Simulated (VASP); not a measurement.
# Si16N (a cell with a defect) in VASP: single point with PBE

Aim: the single point of Si16N (a cell with a defect) with PBE.

Everything below comes from runs of VASP 6.6.1. Logs are shortened: lines on timing, memory, paths and dates and some standing lists are left out, and cuts for length are marked.

### Step 1. The cell of the first run

The cell holds a defect, 17 atoms: a = 7.679 Å, b = 7.679 Å, c = 7.679 Å, α = 60.00°, β = 60.00°, γ = 60.00°.

### Step 2. Single point, PBE, collinear spin, ferromagnetic start

INCAR

```
SYSTEM = Si16N
ALGO     = Normal         ! electronic algorithm
EDIFF    = 1E-7           ! SCF threshold, eV
ENCUT    = 520            ! plane-wave cutoff, eV
GGA      = PE             ! functional
ISIF     = 2              ! what is computed and relaxed
ISMEAR   = 0              ! smearing method
ISPIN    = 2              ! spin polarisation
LASPH    = .True.         ! aspherical terms in the spheres
LCHARG   = .True.         ! write CHGCAR
LELF     = .True.         ! ELF
LORBIT   = 11             ! projections on sites
LREAL    = Auto         
LVHAR    = .True.       
LWAVE    = .False.        ! write WAVECAR
MAGMOM   = 0 0 0 0 0 0 0 0 0 0 0 0 0 0 0 0 1 ! initial moments
NBANDS   = 52             ! bands
NELM     = 150            ! most SCF steps
PREC     = Accurate       ! precision mode
SIGMA    = 0.02           ! smearing width, eV
```

KPOINTS

```
k-points
0
Gamma
  2 2 2
  0 0 0
```

POSCAR

```
Si16N
1.0
    0.0000000000      5.4300000000      5.4300000000
    5.4300000000      0.0000000000      5.4300000000
    5.4300000000      5.4300000000      0.0000000000
Si N
16 1
Direct
   -0.0262947567     -0.0261032887      0.0542878625
    0.1215096234      0.1217090412      0.1331699426
    0.0080735128      0.0083183905      0.5083547400
    0.1343920007      0.1345762614      0.6349885281
    0.0118289353      0.4943675929     -0.0055445746
    0.1592298781      0.6059374493      0.1060757925
   -0.0262185365      0.5541018541      0.4741566270
    0.1214761984      0.6331854474      0.6218078359
    0.4941948188      0.0119153295     -0.0055026645
    0.6057732859      0.1593601091      0.1060630727
    0.5539189360     -0.0260787382      0.4741123558
    0.6329271621      0.1216822460      0.6218167545
    0.5148794007      0.5150090436      0.0149834355
    0.6395972878      0.6397009681      0.1397590210
    0.4940854694      0.4942980745      0.5119553580
    0.6057221214      0.6058642210      0.6593789656
    0.8262203621      0.8262459982      0.3268284475
```

Potentials or basis: VASP PAW PBE potentials, release 64 (Si, N).

Command:

```
$ cat potpaw_PBE.64/Si/POTCAR potpaw_PBE.64/N/POTCAR > POTCAR
$ mpirun -np 1 vasp_std > vasp.out
```

OUTCAR:

```text
SYSTEM = Si16N
   EDIFF = 1E-7
   ENCUT = 520
   GGA = PE
   ISIF = 2
   ISMEAR = 0
   ISPIN = 2
   LASPH = .True.
   LORBIT = 11
   LREAL = Auto
   NELM = 150
   PREC = Accurate

 ion  position               nearest neighbor table
   1  0.974  0.974  0.054-  17 1.87  10 2.36   6 2.36   2 2.37   4 2.64
   2  0.122  0.122  0.133-   5 2.34   9 2.34   3 2.36   1 2.37
   3  0.008  0.008  0.508-   8 2.36  12 2.36   2 2.36   4 2.38
   4  0.134  0.135  0.635-   3 2.38   1 2.64   7 2.65  11 2.65
   5  0.012  0.494  0.994-   6 2.33   8 2.34   2 2.34  14 2.35
   6  0.159  0.606  0.106-  13 2.26   5 2.33   1 2.36   7 2.36
   7  0.974  0.554  0.474-  17 1.87  16 2.36   6 2.36   8 2.37   4 2.65
   8  0.121  0.633  0.622-  15 2.34   5 2.34   3 2.36   7 2.37
   9  0.494  0.012  0.994-  10 2.33  12 2.34   2 2.34  14 2.35
  10  0.606  0.159  0.106-  13 2.26   9 2.33   1 2.36  11 2.36
  11  0.554  0.974  0.474-  17 1.87  16 2.36  10 2.36  12 2.37   4 2.65
  12  0.633  0.122  0.622-  15 2.34   9 2.34   3 2.36  11 2.37
  13  0.515  0.515  0.015-   6 2.26  16 2.26  10 2.26  14 2.35
  14  0.640  0.640  0.140-  13 2.35   9 2.35   5 2.35  15 2.35
  15  0.494  0.494  0.512-  16 2.33   8 2.34  12 2.34  14 2.35
  16  0.606  0.606  0.659-  13 2.26  15 2.33  11 2.36   7 2.36
  17  0.826  0.826  0.327-   7 1.87  11 1.87   1 1.87

  LATTYP: Found a face centered cubic cell.
 ALAT       =    10.8600000000

  Lattice vectors:

 A1 = (   0.0000000000,   5.4300000000,   5.4300000000)
 A2 = (   5.4300000000,   0.0000000000,   5.4300000000)
 A3 = (   5.4300000000,   5.4300000000,   0.0000000000)

Analysis of symmetry for initial positions (statically):
=====================================================================
 Subroutine PRICEL returns:
 Original cell was already a primitive cell.

 Routine SETGRP: Setting up the symmetry group for a
 face centered cubic supercell.

 Subroutine GETGRP returns: Found  1 space group operations
 (whereof  1 operations were pure point group operations)
 out of a pool of 48 trial point group operations.

The static configuration has the point symmetry C_1 .

Analysis of symmetry for dynamics (positions and initial velocities):
=====================================================================
 Subroutine PRICEL returns:
 Original cell was already a primitive cell.

 Routine SETGRP: Setting up the symmetry group for a
 face centered cubic supercell.

 Subroutine GETGRP returns: Found  1 space group operations
 (whereof  1 operations were pure point group operations)
 out of a pool of 48 trial point group operations.

The dynamic configuration has the point symmetry C_1 .

Analysis of structural, dynamic, and magnetic symmetry:
=====================================================================
 Subroutine PRICEL returns:
 Original cell was already a primitive cell.

 Routine SETGRP: Setting up the symmetry group for a
 face centered cubic supercell.

 Subroutine GETGRP returns: Found  1 space group operations
 (whereof  1 operations were pure point group operations)
 out of a pool of 48 trial point group operations.

The overall configuration has the point symmetry C_1 .

 Subroutine INISYM returns: Found  1 space group operations
 (whereof  1 operations are pure point group operations),
 and found     1 'primitive' translations

----------------------------------------------------------------------------------------

                                     Primitive cell

  volume of cell :     320.2060

  direct lattice vectors                    reciprocal lattice vectors
     0.000000000  5.430000000  5.430000000    -0.092081031  0.092081031  0.092081031
     5.430000000  0.000000000  5.430000000     0.092081031 -0.092081031  0.092081031
     5.430000000  5.430000000  0.000000000     0.092081031  0.092081031 -0.092081031

  length of vectors
     7.679179644  7.679179644  7.679179644     0.159489025  0.159489025  0.159489025

  position of ions in fractional coordinates (direct lattice)
     0.973705243  0.973896711  0.054287862
     0.121509623  0.121709041  0.133169943
[... 73 lines left out ...]
   number of dos      NEDOS =    301   number of ions     NIONS =     17
   total plane-waves  NPLWV = 216000
   dimension x,y,z NGX =    60 NGY =   60 NGZ =   60
   dimension x,y,z NGXF=   120 NGYF=  120 NGZF=  120
   ions per type =              16   1
   NGX,Y,Z   is equivalent  to a cutoff of  12.99, 12.99, 12.99 a.u.
   NGXF,Y,Z  is equivalent  to a cutoff of  25.98, 25.98, 25.98 a.u.
 SYSTEM =  Si16N
   PREC   = accura    normal or accurate (medium, high low for compatibility)
   ISTART =      0    job   : 0-new  1-cont  2-samecut
   ICHARG =      2    charge: 1-file 2-atom 10-const
   ISPIN  =      2    spin polarized calculation?
   LNONCOLLINEAR =      F non collinear calculations
   LSORBIT =      F    spin-orbit coupling
   LASPH  =      T    aspherical Exc in radial PAW
   ENCUT  =  520.0 eV  38.22 Ry    6.18 a.u.  14.28 14.28 14.28*2*pi/ulx,y,z
   NELM   =    150;   NELMIN=  2; NELMDL= -5     # of ELM steps
   EDIFF  = 0.1E-06   stopping-criterion for ELM
   LREAL  =      T    real-space projection
   EDIFFG = 0.1E-05   stopping-criterion for IOM
   NSW    =      0    number of steps for IOM
   IBRION =     -1    ionic relax: 0-MD 1-quasi-New 2-CG
   NFREE  =      0    steps in history (QN), initial steepest desc. (CG)
   ISIF   =      2    stress and relaxation
   ISYM   =      2    0-nonsym 1-usesym 2-fastsym
   POTIM  = 0.5000    time-step for ionic-motion
   TEBEG  =    0.0;   TEEND  =   0.0 temperature during run
   PSTRESS=    0.0 pullay stress
   NELECT =      69.0000    total number of electrons
   NUPDOWN=      -1.0000    fix difference up-down
   EMIN   =  10.00;   EMAX   =-10.00  energy-range for DOS
   EFERMI =   0.00;   METHOD = LEGACY
   ISMEAR =     0;   SIGMA  =   0.02  broadening in eV -4-tet -1-fermi 0-gaus
   EFERMI_NEDOS =   21; number of points for ismear=-14 and -15
   IALGO  =     38    algorithm
   IMIX   =      4    mixing-type and parameters
     AMIX     =   0.40;   BMIX     =  1.00
     AMIX_MAG =   1.60;   BMIX_MAG =  1.00
  volume/ion in A,a.u.               =      18.84       127.11
  Fermi-wavevector in a.u.,A,eV,Ry     =   0.981480  1.854728 13.106528  0.963303
  Thomas-Fermi vector in A             =   2.112490
   LORBIT       =     11    0 simple, 1 ext, 2 COOP (PROOUT), +10 PAW based schemes
   GGA     = PE    functional components
   LHFCALC =     F    Hartree Fock is set to
   AEXX    =    0.0000 exact exchange contribution
   IVDW    =     0    specifies the selected vdW correction
   LEPSILON=     F    determine dielectric tensor
   LRPA    =     F    only Hartree local field effects (RPA)
 spin polarized calculation
 Gauss-broadening in eV      SIGMA  =   0.02
  energy-cutoff  :      520.00
  volume of cell :      320.21
 maximum number of plane-waves:      8646
 NGX is ok and might be reduce to    60

 number of electron      69.0000000 magnetization       0.2497737

 Free energy of the ion-electron system (eV)
  ---------------------------------------------------
  ext. energy  EPLUGINS =         0.00000000
  ---------------------------------------------------
  free energy    TOTEN  =       -91.12261335 eV

  energy without entropy =      -91.12067887  energy(sigma->0) =      -91.12164611

 E-fermi :   5.8040     XC(G=0):  -9.5662

 val. band max:        5.7559815434   @ k =   0.0000   0.0000   0.5000
 cond. band min:       5.8097592530   @ k =   0.5000   0.0000   0.0000
 fundamental gap:      0.0537777097
 Fermi energy:         5.8039622572

 spin component 1

 k-point     1 :       0.0000    0.0000    0.0000
  band No.  band energies     occupation
      1      -9.9530      1.00000
      2      -5.5941      1.00000
      3      -4.0997      1.00000
      4      -4.0992      1.00000
      5      -3.7951      1.00000
      6      -3.0604      1.00000
[... 381 lines left out ...]
     45      10.0780      0.00000
     46      10.3186      0.00000
 Fermi energy:         5.8039622572

 spin component 2

 k-point     1 :       0.0000    0.0000    0.0000
  band No.  band energies     occupation
      1      -9.9185      1.00000
      2      -5.5806      1.00000
      3      -4.0827      1.00000
      4      -4.0822      1.00000
      5      -3.7831      1.00000
      6      -3.0468      1.00000
[... 381 lines left out ...]
     45      10.0875      0.00000
     46      10.3309      0.00000
 [bands above 46 left out]

------------------------ aborting loop because EDIFF is reached ----------------------------------------

  FORCE on cell =-STRESS in cart. coord.  units (eV):
  Direction    XX          YY          ZZ          XY          YZ          ZX
  --------------------------------------------------------------------------------------
  -------------------------------------------------------------------------------------
  Total        6.7459302      6.7539425      6.7265173     -0.2896865     -0.2802473     -0.2762487
  in kB       33.7538211     33.7939111     33.6566866     -1.4494702     -1.4022406     -1.3822330
  external PRESSURE =      33.7348062 kB  Pullay stress =       0.0000000 kB

 VOLUME and BASIS-vectors are now :
 -----------------------------------------------------------------------------
  energy-cutoff  :      520.00
  volume of cell :      320.21
      direct lattice vectors                 reciprocal lattice vectors
     0.000000000  5.430000000  5.430000000    -0.092081031  0.092081031  0.092081031
     5.430000000  0.000000000  5.430000000     0.092081031 -0.092081031  0.092081031
     5.430000000  5.430000000  0.000000000     0.092081031  0.092081031 -0.092081031

 POSITION                                       TOTAL-FORCE (eV/Angst)
 -----------------------------------------------------------------------------------
      5.58304      5.58200     10.57548        -0.007476     -0.006065      0.013730
      1.38399      1.38291      1.32068        -0.004596     -0.002078     -0.003618
      2.80554      2.80421      0.08901         0.000685      0.000737      0.003723
      4.17874      4.17774      1.46050        -0.004468     -0.003410     -0.000910
      8.08431      5.46412      2.74865        -0.002400      0.001507     -0.000109
      3.86623      1.44061      4.15486         0.002188      0.021525      0.015030
[... 9 lines left out ...]
      6.87027      6.86950      6.57891         0.020686      0.020089      0.001111
      6.26119      6.26106      8.97289         0.001402     -0.007887      0.015440
 -----------------------------------------------------------------------------------
    total drift:                                0.004862      0.006696      0.007798

  FREE ENERGIE OF THE ION-ELECTRON SYSTEM (eV)
  ---------------------------------------------------
  free  energy   TOTEN  =       -91.1226133534 eV

  energy  without entropy=      -91.1206788750  energy(sigma->0) =      -91.12164611

 total charge

# of ion       s       p       d       tot
------------------------------------------
    1        0.735   0.910   0.000   1.646
    2        0.750   0.945   0.000   1.694
    3        0.748   0.942   0.000   1.690
    4        0.842   0.741   0.000   1.583
    5        0.741   0.957   0.000   1.699
    6        0.777   0.921   0.000   1.698
[... 9 lines left out ...]
   16        0.777   0.921   0.000   1.698
   17        1.293   2.440   0.000   3.733
--------------------------------------------------
tot         13.387  17.285   0.000  30.672

 magnetization (x)

# of ion       s       p       d       tot
------------------------------------------
    1        0.000   0.006   0.000   0.006
    2        0.001   0.010   0.000   0.011
    3        0.000   0.006   0.000   0.006
    4        0.000   0.008   0.000   0.008
    5        0.000   0.004   0.000   0.004
    6        0.000   0.004   0.000   0.005
[... 9 lines left out ...]
   16        0.000   0.005   0.000   0.005
   17        0.002   0.023   0.000   0.025
--------------------------------------------------
tot          0.008   0.110   0.000   0.118
```

Wall time 8.5 min (1 thread of Intel Xeon Platinum 8488C (Sapphire Rapids), shared host); peak memory 0.71 GiB.

What came out:

* Free energy: -91.1226 eV
* Pressure: 3.4 GPa
* Largest force: 0.035 eV/Å
* Net moment: 0.25 μB per cell
* Site moments: Si +0.01, +0.00, -0.00 (each value once); N +0.03 μB
* Valence electrons inside the program's atomic spheres: Si 1.65, 1.69, 1.58, 1.70, 1.76 (each value once); N 3.73

Forces on the atoms (eV/Å):
```
Si  -0.007 -0.006  0.014
Si  -0.005 -0.002 -0.004
Si   0.001  0.001  0.004
Si  -0.004 -0.003 -0.001
Si  -0.002  0.002  0.000
Si   0.002  0.022  0.015
Si  -0.019  0.017 -0.015
Si  -0.004  0.000 -0.006
Si   0.002 -0.005  0.002
Si   0.023  0.001  0.015
Si   0.016 -0.015 -0.012
Si  -0.002 -0.003 -0.007
Si  -0.020 -0.019 -0.020
Si  -0.004 -0.004 -0.005
Si   0.002  0.004  0.003
Si   0.021  0.020  0.001
N    0.001 -0.008  0.015
```

Caveat: the k points lie up to 0.50 Å⁻¹ apart.
